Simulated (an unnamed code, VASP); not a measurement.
**Al: VASP beside the unnamed code**

```
CELL_PARAMETERS angstrom
-1.59520 1.59520 1.59520
1.59520 -1.59520 1.59520
1.59520 1.59520 -1.59520
ATOMIC_POSITIONS crystal
Al 0.00000 0.00000 0.00000
```

Alike in both runs: task single point; functional LDA; k mesh 16 × 16 × 16; occupations fermi-dirac, width 0.1 eV; no spin polarisation.

|  | VASP | unnamed code |
| --- | --- | --- |
| version | VASP 6.6.1 | unnamed code |
| potentials or method | VASP PAW LDA potentials, release 64 (Al), cutoff 520 eV | plane waves (420 eV) with PAW, scalar-relativistic |
| valence electrons in the cell | 3 | 3 |

|  | VASP | unnamed code | unnamed code less VASP |
| --- | --- | --- | --- |
| pressure (GPa) | 0.0 | -0.1 | -0.07 |

LDA's correlation is that of Perdew and Zunger in VASP and of Perdew and Wang (1992) in the unnamed code.

Run times:

- unnamed code: 0.62 s of wall time on 2 threads of an Arm Neoverse V2.

Each run was timed once on a host shared with other jobs, which can slow it. A time includes anything else that the run computed. The unnamed code was a development build. These times show the scale of the cost.
